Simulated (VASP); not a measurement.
SnH2, 9 atoms in the cell. Symmetry: Fm-3m, No. 225, cubic system. The conventional cell has a = 8.218 Å, b = 8.218 Å, c = 8.218 Å, α = 90.00°, β = 90.00°, γ = 90.00°. Sn (site symmetry m-3m) has 12 H at 2.91 Å and 8 Sn at 3.56 Å within 3.8 Å. Sn (site symmetry -43m) has 6 H at 2.05 Å within 2.7 Å. H (site symmetry mmm) has 2 Sn at 2.05 Å within 2.7 Å. 

* Program: VASP 6.6.1
* Task: single point
* Functional: PBE
* Potentials or basis: VASP PAW PBE potentials, release 64 (Sn_d, H)
* Cutoff: 500 eV
* k mesh: 8 × 8 × 8
* Occupations: tetrahedron
* Spin: no spin polarisation
* Dipole correction: no
* Further INCAR settings: ALGO = Normal; EDIFF = 1e-06; NBANDS = 34

Potentials or basis: VASP PAW PBE potentials, release 64 (Sn_d, H).

Command:

```bash
$ cat potpaw_PBE.64/Sn_d/POTCAR potpaw_PBE.64/H/POTCAR > POTCAR
$ mpirun -np 1 vasp_std > vasp.out
```

Hardware: 1 thread of Intel(R) Xeon(R) Processor (Emerald Rapids), on a shared host.

Question: How long does it take, and how much memory?

Answer: It took 4 min on 1 thread of Intel(R) Xeon(R) Processor (Emerald Rapids), on a shared host, peak memory 0.3 GiB. Counts: scf iterations 15, k points 29.
